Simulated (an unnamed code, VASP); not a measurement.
# Two plane-wave programs on Si2Sb5Se

```
Si Sb Se
1.0
     4.15704   -0.00467   -0.00595
    -2.08264    3.60409    0.00674
    -0.02342    0.01541   16.76926
Si Sb Se
2 5 1
Direct
  0.33574 0.66477 0.08953
  0.33072 0.66368 0.23130
  0.00252 0.99879 0.01995
  0.99997 0.00140 0.73041
  0.33356 0.66712 0.82638
  0.33334 0.67087 0.48303
  0.66698 0.33663 0.57884
  0.99717 0.99674 0.27557
```

Change from the starting cell: cell x1, atoms moved at random (sigma 0.1 Å) and cell strained at random (1.5 %), then relaxed without symmetry.

Alike in both runs: functional PBE; k mesh 6 × 6 × 2; occupations gaussian, width 0.2 eV; no spin polarisation.

The unnamed code relaxed the structure, and its values are those at the end. VASP's run is a single point on that final structure, the one shown.

|  | VASP | unnamed code |
| --- | --- | --- |
| version | VASP 6.6.1 | unnamed code |
| potentials or method | VASP PAW PBE potentials, release 64 (Si, Sb, Se) | scalar-relativistic, plane waves, PAW |
| plane-wave cutoff (eV) | 520 | 420 |
| valence electrons in the cell | 39 | 99 |

```csv
,VASP,unnamed code,unnamed code less VASP
gap on the k mesh at the Fermi level (eV),none,none,-
pressure (GPa),0.1,0.0,-0.10
rms of the force components (eV/Å),0.033,0.005,-0.0282
```

A gap of «none» marks a metal or a gap that the smearing closes. The functional is the same, so the differences come from potentials, cutoffs and numerics. VASP's potentials hold 39 valence electrons a cell and the unnamed code's 99, so a difference there can come from the potentials and not from the codes.

Spin-orbit coupling is off throughout.

Cost of the runs:

|  | unnamed code | VASP |
| --- | --- | --- |
| wall time | 7.2 min | not given |
| run on | 1 thread | 1 core |
| processor | Intel Xeon Platinum 8488C (Sapphire Rapids) | AMD EPYC 9R45 (Zen 5) |
| launch command | `dft run input.yaml --threads 1 --pin off --max-ram 2560MiB --backend cpu --events-out ev --progress --plain --runs-dir out` | `mpirun -np 1 vasp_std > vasp.out` |

Each time is that of a single run on a host shared with other jobs, which can slow it. The unnamed code's time covers its whole relaxation, of 9 steps. The unnamed code was a development build. These times show the scale of the cost.
